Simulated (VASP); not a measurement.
# Ge (C2/c) in VASP: notebook

Ge is run at these levels: BLYP; tasks: single point.

Everything below comes from runs of VASP 6.6.1. Logs are shortened: lines on timing, memory, paths and dates and some standing lists are left out, and cuts for length are marked.

### 1 The cell of the first run

The typed cell holds 2 atoms: a = 3.944 Å, b = 3.944 Å, c = 3.957 Å, α = 97.73°, β = 97.73°, γ = 136.84°.

### 2 Single point, BLYP (19.60 Å³/atom)

The input, INCAR:

```
SYSTEM = Ge
  AGGAC = 1.0
  AGGAX = 1.0
  ALDAC = 0.0
  ALDAX = 1.0
  ALGO = Normal
  EDIFF = 1E-6
  ENCUT = 500
  GGA = B5
  GGA_COMPAT = .FALSE.
  ISIF = 2
  ISMEAR = -1
  LASPH = .TRUE.
  LCHARG = .FALSE.
  LREAL = .FALSE.
  LWAVE = .FALSE.
  NBANDS = 21
  NELM = 120
  PREC = Accurate
  SIGMA = 0.1
```

The input, KPOINTS:

```
k-points
0
G
  14 14 9
  0 0 0
```

The input, POSCAR:

```
Ge
1.0
   -2.5929154961      2.5942201244      1.4508690834
    2.5942201244     -2.5929154961      1.4508690834
    2.6034596117      2.6034596117     -1.4484796542
Ge
2
Direct
    0.9998212525      0.0001787475      0.0000000000
    0.7501787475      0.2498212525      0.5000000000
```

Potentials or basis: VASP PAW PBE potentials, release 64 (Ge_d).

Launch:

```bash
$ cat potpaw_PBE.64/Ge_d/POTCAR > POTCAR
$ mpirun -np 1 vasp_std > vasp.out
```

OUTCAR:

```text
SYSTEM = Ge
   EDIFF = 1E-6
   ENCUT = 500
   GGA = B5
   ISIF = 2
   ISMEAR = -1
   LASPH = .TRUE.
   LREAL = .FALSE.
   NELM = 120
   PREC = Accurate

 ion  position               nearest neighbor table
   1  1.000  0.000  0.000-   2 2.70   2 2.70   2 2.70   2 2.70
   2  0.750  0.250  0.500-   1 2.70   1 2.70   1 2.70   1 2.70

  LATTYP: Found a base centered monoclinic cell.
 ALAT       =     2.9017387534
 B/A-ratio  =     2.5280420354
 C/A-ratio  =     1.3635017614
 COS(beta)  =    -0.3655071026

  Lattice vectors:

 A1 = (  -2.5929154961,   2.5942201244,   1.4508690834)
 A2 = (   2.5942201244,  -2.5929154961,   1.4508690834)
 A3 = (   2.6034596117,   2.6034596117,  -1.4484796542)

Analysis of symmetry for initial positions (statically):
=====================================================================
 Subroutine PRICEL returns:
 Original cell was already a primitive cell.

 Routine SETGRP: Setting up the symmetry group for a
 base centered monoclinic supercell.

 Subroutine GETGRP returns: Found  4 space group operations
 (whereof  2 operations were pure point group operations)
 out of a pool of  4 trial point group operations.

The static configuration has the point symmetry C_2 .
 The point group associated with its full space group is C_2h.

Analysis of symmetry for dynamics (positions and initial velocities):
=====================================================================
 Subroutine PRICEL returns:
 Original cell was already a primitive cell.

 Routine SETGRP: Setting up the symmetry group for a
 base centered monoclinic supercell.

 Subroutine GETGRP returns: Found  4 space group operations
 (whereof  2 operations were pure point group operations)
 out of a pool of  4 trial point group operations.

The dynamic configuration has the point symmetry C_2 .
 The point group associated with its full space group is C_2h.

 Subroutine INISYM returns: Found  4 space group operations
 (whereof  2 operations are pure point group operations),
 and found     1 'primitive' translations

----------------------------------------------------------------------------------------

                                     Primitive cell

  volume of cell :      39.1963

  direct lattice vectors                    reciprocal lattice vectors
    -2.592915496  2.594220124  1.450869083    -0.000548361  0.192236265  0.344534848
     2.594220124 -2.592915496  1.450869083     0.192236265 -0.000548361  0.344534848
     2.603459612  2.603459612 -1.448479654     0.192004115  0.192004115 -0.000172651

  length of vectors
     3.944389677  3.944389677  3.956525901     0.394536873  0.394536873  0.271534879

  position of ions in fractional coordinates (direct lattice)
     0.999821252  0.000178748  0.000000000
     0.750178748  0.249821252  0.500000000

  ion indices of the primitive-cell ions
   primitive index   ion index
                 1           1
                 2           2

----------------------------------------------------------------------------------------

 KPOINTS: k-points

Automatic generation of k-mesh.
 Grid dimensions read from file:
 generate k-points for:   14   14    9

 Generating k-lattice:

  Cartesian coordinates                     Fractional coordinates (reciprocal lattice)
    -0.000039169  0.013731162  0.024609632     0.071428571 -0.000000000  0.000000000
     0.013731162 -0.000039169  0.024609632    -0.000000000  0.071428571  0.000000000
     0.021333791  0.021333791 -0.000019183     0.000000000  0.000000000  0.111111111

  Length of vectors
     0.028181205  0.028181205  0.030170542

  Shift w.r.t. Gamma in fractional coordinates (k-lattice)
     0.000000000  0.000000000  0.000000000

 Subroutine IBZKPT returns following result:
 ===========================================

 Found    477 irreducible k-points:

 Following reciprocal coordinates:
            Coordinates               Weight
  0.000000  0.000000  0.000000      1.000000
  0.071429  0.000000  0.000000      4.000000
  0.142857  0.000000  0.000000      4.000000
  0.214286 -0.000000  0.000000      4.000000
  0.285714  0.000000 -0.000000      4.000000
  0.357143  0.000000  0.000000      4.000000
[... 16 lines left out ...]
  0.214286  0.142857  0.000000      4.000000
  0.285714  0.142857  0.000000      4.000000
 [... further k-points ...]
   k-points           NKPTS =    477   k-points in BZ     NKDIM =    477   number of bands    NBANDS=     21
   number of dos      NEDOS =    301   number of ions     NIONS =      2
   total plane-waves  NPLWV =  27000
   dimension x,y,z NGX =    30 NGY =   30 NGZ =   30
   dimension x,y,z NGXF=    60 NGYF=   60 NGZF=   60
   ions per type =               2
   NGX,Y,Z   is equivalent  to a cutoff of  12.64, 12.64, 12.61 a.u.
   NGXF,Y,Z  is equivalent  to a cutoff of  25.29, 25.29, 25.21 a.u.
 SYSTEM =  Ge
   PREC   = accura    normal or accurate (medium, high low for compatibility)
   ISTART =      0    job   : 0-new  1-cont  2-samecut
   ICHARG =      2    charge: 1-file 2-atom 10-const
   ISPIN  =      1    spin polarized calculation?
   LNONCOLLINEAR =      F non collinear calculations
   LSORBIT =      F    spin-orbit coupling
   LASPH  =      T    aspherical Exc in radial PAW
   ENCUT  =  500.0 eV  36.75 Ry    6.06 a.u.   7.19  7.19  7.21*2*pi/ulx,y,z
   NELM   =    120;   NELMIN=  2; NELMDL= -5     # of ELM steps
   EDIFF  = 0.1E-05   stopping-criterion for ELM
   LREAL  =      F    real-space projection
   EDIFFG = 0.1E-04   stopping-criterion for IOM
   NSW    =      0    number of steps for IOM
   IBRION =     -1    ionic relax: 0-MD 1-quasi-New 2-CG
   NFREE  =      0    steps in history (QN), initial steepest desc. (CG)
   ISIF   =      2    stress and relaxation
   ISYM   =      2    0-nonsym 1-usesym 2-fastsym
   POTIM  = 0.5000    time-step for ionic-motion
   TEBEG  =    0.0;   TEEND  =   0.0 temperature during run
   PSTRESS=    0.0 pullay stress
   NELECT =      28.0000    total number of electrons
   NUPDOWN=      -1.0000    fix difference up-down
   EMIN   =  10.00;   EMAX   =-10.00  energy-range for DOS
   EFERMI =   0.00;   METHOD = LEGACY
   ISMEAR =    -1;   SIGMA  =   0.10  broadening in eV -4-tet -1-fermi 0-gaus
   EFERMI_NEDOS =   21; number of points for ismear=-14 and -15
   IALGO  =     38    algorithm
   IMIX   =      4    mixing-type and parameters
     AMIX     =   0.40;   BMIX     =  1.00
     AMIX_MAG =   1.60;   BMIX_MAG =  1.00
  volume/ion in A,a.u.               =      19.60       132.25
  Fermi-wavevector in a.u.,A,eV,Ry     =   1.463454  2.765527 29.139565  2.141698
  Thomas-Fermi vector in A             =   2.579547
   LORBIT       =      0    0 simple, 1 ext, 2 COOP (PROOUT), +10 PAW based schemes
   GGA     = B5    functional components
   LHFCALC =     F    Hartree Fock is set to
   AEXX    =    0.0000 exact exchange contribution
   IVDW    =     0    specifies the selected vdW correction
   LEPSILON=     F    determine dielectric tensor
   LRPA    =     F    only Hartree local field effects (RPA)
 non-spin polarized calculation
  energy-cutoff  :      500.00
  volume of cell :       39.20
 maximum number of plane-waves:      1009
 NGX is ok and might be reduce to    30

 number of electron      28.0000019 magnetization

 Free energy of the ion-electron system (eV)
  ---------------------------------------------------
  ext. energy  EPLUGINS =         0.00000000
  ---------------------------------------------------
  free energy    TOTEN  =        -6.88104687 eV

  energy without entropy =       -6.85177184  energy(sigma->0) =       -6.86640935

 E-fermi :   6.6191     XC(G=0): -10.4178

 val. band max:        6.6054101955   @ k =   0.2857   0.0714   0.1111
 cond. band min:       6.6239984983   @ k =  -0.2143  -0.2143   0.1111
 fundamental gap:      0.0185883028
 Fermi energy:         6.6190692723

 k-point     1 :       0.0000    0.0000    0.0000
  band No.  band energies     occupation
      1     -18.0587      2.00000
      2     -18.0078      2.00000
      3     -17.9861      2.00000
      4     -17.9777      2.00000
      5     -17.9039      2.00000
      6     -17.9037      2.00000
[... 13 lines left out ...]
     20      18.3922      0.00000
     21      19.1113      0.00000

 k-point     2 :       0.0714    0.0000    0.0000
  band No.  band energies     occupation
      1     -18.0570      2.00000
      2     -18.0030      2.00000
      3     -17.9840      2.00000
      4     -17.9720      2.00000
      5     -17.9076      2.00000
      6     -17.9067      2.00000
[... 13 lines left out ...]
     20      18.2816      0.00000
     21      19.0716      0.00000

 k-point     3 :       0.1429    0.0000    0.0000
  band No.  band energies     occupation
      1     -18.0519      2.00000
      2     -17.9903      2.00000
      3     -17.9779      2.00000
      4     -17.9582      2.00000
      5     -17.9161      2.00000
      6     -17.9097      2.00000
[... 13 lines left out ...]
     20      17.1110      0.00000
     21      17.7825      0.00000

 k-point     4 :       0.2143   -0.0000    0.0000
  band No.  band energies     occupation
      1     -18.0441      2.00000
      2     -17.9752      2.00000
      3     -17.9694      2.00000
      4     -17.9472      2.00000
      5     -17.9262      2.00000
      6     -17.9053      2.00000
[... 13 lines left out ...]
     20      16.0023      0.00000
     21      17.3976      0.00000

 k-point     5 :       0.2857    0.0000   -0.0000
  band No.  band energies     occupation
      1     -18.0354      2.00000
      2     -17.9647      2.00000
      3     -17.9620      2.00000
      4     -17.9487      2.00000
      5     -17.9336      2.00000
      6     -17.9120      2.00000
[... 13 lines left out ...]
     20      15.2297      0.00000
     21      17.7338      0.00000
[... 382 lines left out ...]
     20      18.6840      0.00000
     21      18.9149      0.00000

 k-point    22 :       0.1429    0.1429    0.0000
  band No.  band energies     occupation
      1     -18.0412      2.00000
      2     -17.9648      2.00000
      3     -17.9639      2.00000
      4     -17.9361      2.00000
      5     -17.9259      2.00000
      6     -17.9199      2.00000
[... 13 lines left out ...]
     20      15.7616      0.00000
     21      16.3661      0.00000

 k-point    23 :       0.2143    0.1429    0.0000
  band No.  band energies     occupation
      1     -18.0349      2.00000
      2     -17.9671      2.00000
      3     -17.9569      2.00000
      4     -17.9382      2.00000
      5     -17.9318      2.00000
      6     -17.9245      2.00000
[... 13 lines left out ...]
     20      15.4965      0.00000
     21      16.7046      0.00000

 k-point    24 :       0.2857    0.1429    0.0000
  band No.  band energies     occupation
      1     -18.0294      2.00000
      2     -17.9725      2.00000
      3     -17.9521      2.00000
      4     -17.9488      2.00000
      5     -17.9309      2.00000
      6     -17.9242      2.00000
[... 13 lines left out ...]
     20      16.3164      0.00000
     21      17.5610      0.00000

 [... further k-points ...]

------------------------ aborting loop because EDIFF is reached ----------------------------------------

  FORCE on cell =-STRESS in cart. coord.  units (eV):
  Direction    XX          YY          ZZ          XY          YZ          ZX
  --------------------------------------------------------------------------------------
  -------------------------------------------------------------------------------------
  Total        1.2317141      1.2317141      1.2416245     -0.0483769     -0.0097634     -0.0097635
  in kB       50.3471852     50.3471852     50.7522818     -1.9774382     -0.3990867     -0.3990885
  external PRESSURE =      50.4822174 kB  Pullay stress =       0.0000000 kB

 VOLUME and BASIS-vectors are now :
 -----------------------------------------------------------------------------
  energy-cutoff  :      500.00
  volume of cell :       39.20
      direct lattice vectors                 reciprocal lattice vectors
    -2.592915496  2.594220124  1.450869083    -0.000548361  0.192236265  0.344534848
     2.594220124 -2.592915496  1.450869083     0.192236265 -0.000548361  0.344534848
     2.603459612  2.603459612 -1.448479654     0.192004115  0.192004115 -0.000172651

 POSITION                                       TOTAL-FORCE (eV/Angst)
 -----------------------------------------------------------------------------------
     -2.59199      2.59329      1.45087        -0.008028      0.008028      0.000000
      0.00467      2.60009      0.72663         0.008028     -0.008028     -0.000000
 -----------------------------------------------------------------------------------
    total drift:                                0.000000      0.000000     -0.000000

  FREE ENERGIE OF THE ION-ELECTRON SYSTEM (eV)
  ---------------------------------------------------
  free  energy   TOTEN  =        -6.8810468678 eV

  energy  without entropy=       -6.8517718358  energy(sigma->0) =       -6.86640935
```

Run time: 6.5 min. Hardware: 1 thread of Oxide Virtual Turin-like, shared host; peak memory 0.35 GiB.

What came out:

```
Free energy            : -6.8810 eV
Pressure               : 5.0 GPa
Largest force          : 0.011 eV/Å
Band gap on the k mesh : zero (bands 14 and 15 overlap by 4.85 eV)
```

Forces on the atoms (eV/Å):
```
Ge  -0.008  0.008  0.000
Ge   0.008 -0.008  0.000
```

Levels at points of the mesh, in eV from the Fermi level:
```csv
k point,band 11,band 12,band 13,band 14,band 15,band 16,band 17,band 18
"(0.00, 0.00, 0.00)",-12.80,-4.12,-2.07,-2.00,3.98,7.09,7.23,7.31
"(0.50, 0.00, 0.00)",-8.21,-6.27,-2.67,-1.73,-1.34,2.82,3.38,5.25
"(0.50, 0.50, 0.00)",-10.16,-10.14,0.75,0.77,2.06,2.06,6.61,6.64
```

Caveat: the cell stands under pressure; the PAW data sets were made with another functional, which shifts forces and pressure a little.

### 3 Single point, BLYP (21.30 Å³/atom)

This run uses another cell than the first one, of 21.30 Å³/atom.

The input, INCAR:

```
PREC     = Accurate       # precision mode
ENCUT    = 500            # plane-wave cutoff, eV
EDIFF    = 1E-6           # SCF threshold, eV
ISMEAR   = -1             # smearing method
SIGMA    = 0.1            # smearing width, eV
LREAL    = F              # projectors in reciprocal space
LASPH    = T              # aspherical terms in the spheres
NELM     = 120            # most SCF steps
ALGO     = Normal         # electronic algorithm
ISIF     = 2              # what is computed and relaxed
LWAVE    = F              # write WAVECAR
LCHARG   = F              # write CHGCAR
GGA      = B5             # functional
ALDAX    = 1.0          
AGGAX    = 1.0          
AGGAC    = 1.0          
ALDAC    = 0.0          
NBANDS   = 21             # bands
GGA_COMPAT= F
```

The input, KPOINTS:

```
Automatic mesh
0
Gamma
  14 14 9
```

The input, POSCAR:

```
Ge
1.0
   -2.6659935074      2.6673349050      1.4917599753
    2.6673349050     -2.6659935074      1.4917599753
    2.6768347955      2.6768347955     -1.4893032032
Ge
2
Direct
    0.9998212525      0.0001787475      0.0000000000
    0.7501787475      0.2498212525      0.5000000000
```

Potentials or basis: VASP PAW PBE potentials, release 64 (Ge_d).

Launch:

```bash
$ cat potpaw_PBE.64/Ge_d/POTCAR > POTCAR
$ mpirun -np 1 vasp_std > vasp.out
```

It took 6.9 min on 1 thread of Oxide Virtual Turin-like, shared host; peak memory 0.38 GiB.

Results (log left out):

- Free energy: -6.9341 eV
- Pressure: -0.1 GPa
- Largest force: 0.007 eV/Å
- Band gap on the k mesh: zero (bands 14 and 15 overlap by 4.40 eV)

Forces in eV/Å, atoms in the order of the input:
```
Ge  -0.005  0.005  0.000
Ge   0.005 -0.005  0.000
```

Stress tensor (GPa, compression positive):
```
-0.23 -0.16 -0.04
-0.16 -0.23 -0.04
-0.04 -0.04  0.22
```

Levels at points of the mesh, in eV from the Fermi level:
| k point | band 10 | band 11 | band 12 | band 13 | band 14 | band 15 | band 16 | band 17 | band 18 | band 19 |
| --- | --- | --- | --- | --- | --- | --- | --- | --- | --- | --- |
| (0.00, 0.00, 0.00) | -24.38 | -12.15 | -4.41 | -1.85 | -1.79 | 4.14 | 6.52 | 6.64 | 6.77 | 6.79 |
| (0.50, 0.00, 0.00) | -24.41 | -8.02 | -6.05 | -2.67 | -1.54 | -1.18 | 2.90 | 3.11 | 4.82 | 8.70 |
| (0.50, 0.50, 0.00) | -24.44 | -9.71 | -9.69 | 0.76 | 0.78 | 1.84 | 1.85 | 6.16 | 6.19 | 10.38 |

Caveat: the PAW data sets were made with another functional, which shifts forces and pressure a little.
